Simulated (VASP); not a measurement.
Ge64N (a cell with a defect), 65 atoms in the cell. The cell holds a defect, 65 atoms: a = 11.351 Å, b = 11.351 Å, c = 11.351 Å, α = 90.00°, β = 90.00°, γ = 90.00°. 

```yaml
Program: VASP 6.6.1
Task: single point
Functional: PBEsol
Potentials_or_basis: VASP PAW PBE potentials, release 64 (Ge_d, N)
Cutoff: 520 eV
k_mesh: 1 × 1 × 1, shifted
Occupations: fermi-dirac, width 0.05 eV
Spin: no spin polarisation
Dipole_correction: no
Charge: -1
Further_INCAR_settings: LREAL = Auto; ALGO = Normal; EDIFF = 1e-06; NBANDS = 488; ISYM = -1; NELECT = 902.0
```

Potentials or basis: VASP PAW PBE potentials, release 64 (Ge_d, N).

The run is started by

```bash
$ cat potpaw_PBE.64/Ge_d/POTCAR potpaw_PBE.64/N/POTCAR > POTCAR
$ mpirun -np 4 vasp_std > vasp.out
```

Hardware: 4 MPI ranks on Intel(R) Xeon(R) Platinum 8488C (Sapphire Rapids), with other jobs on the host.

Estimate the wall time of this run.

Run time: 12 min on 4 MPI ranks on Intel(R) Xeon(R) Platinum 8488C (Sapphire Rapids), on a shared host, peak memory 0.58 GiB a rank. Counts: scf iterations 19, k points 1.
